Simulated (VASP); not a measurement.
Set up this calculation in VASP 6.6.1, as the native input.

| Quantity | Value |
| --- | --- |
| Task | single point |
| Functional | LDA |
| Potentials or basis | VASP PAW LDA potentials, release 64 (Cu, O) |
| Cutoff | 520 eV |
| k mesh | 10 × 10 × 5 |
| Occupations | fermi-dirac, width 0.05 eV |
| Spin | no spin polarisation |
| Hubbard terms | Cu d U = 5.3 eV |
| Dipole correction | no |
| Further INCAR settings | ALGO = Normal; EDIFF = 1e-06; NBANDS = 25 |

The structure of CuO lies in POSCAR:

```
CuO
1.0
    2.0305936919     -2.0206235177      0.1527416169
    2.0305936919      2.0206235177      0.1527416169
   -0.4156869263      0.0000000000      5.0521296157
Cu O
2 2
Direct
   -0.0056668369      0.4940424935      0.0018488161
    0.4940424935     -0.0056668369      0.5018488161
    0.4964069347      0.4922174087      0.2518511839
    0.4922174087      0.4964069347      0.7518511839
```

The input as run:

INCAR

```
SYSTEM = CuO
PREC     = Accurate       ! precision mode
ENCUT    = 520            ! plane-wave cutoff, eV
EDIFF    = 1E-6           ! SCF threshold, eV
ISMEAR   = -1             ! smearing method
SIGMA    = 0.05           ! smearing width, eV
LREAL    = .FALSE.        ! projectors in reciprocal space
LASPH    = .TRUE.         ! aspherical terms in the spheres
NELM     = 150            ! most SCF steps
ALGO     = Normal         ! electronic algorithm
ISIF     = 2              ! what is computed and relaxed
LWAVE    = .FALSE.        ! write WAVECAR
LCHARG   = .FALSE.        ! write CHGCAR
LMAXMIX  = 4              ! l up to which the mixer works
LDAU     = .TRUE.         ! DFT+U
LDAUTYPE = 2            
LDAUL    = 2 -1           ! shell
LDAUU    = 5.3 0          ! U, eV
LDAUJ    = 0 0          
LDAUPRINT= 1            
NBANDS   = 25             ! bands
```

KPOINTS

```
Automatic mesh
0
G
  10 10 5
  0 0 0
```

Potentials or basis: VASP PAW LDA potentials, release 64 (Cu, O).

Launch:

```console
$ cat potpaw_LDA.64/Cu/POTCAR potpaw_LDA.64/O/POTCAR > POTCAR
$ mpirun -np 1 vasp_std > vasp.out
```

It gave:

- Pressure: -6.3 GPa
- Largest force: 0.004 eV/Å
- Band gap on the k mesh: zero (bands 17 and 18 overlap by 1.06 eV)

Caveat: the cell stands under tension; U without spin polarisation on a metal has little footing.

It took 67 s on 1 thread of Intel(R) Xeon(R) 6975P-C (Granite Rapids) (shared host), peak memory 0.23 GiB.
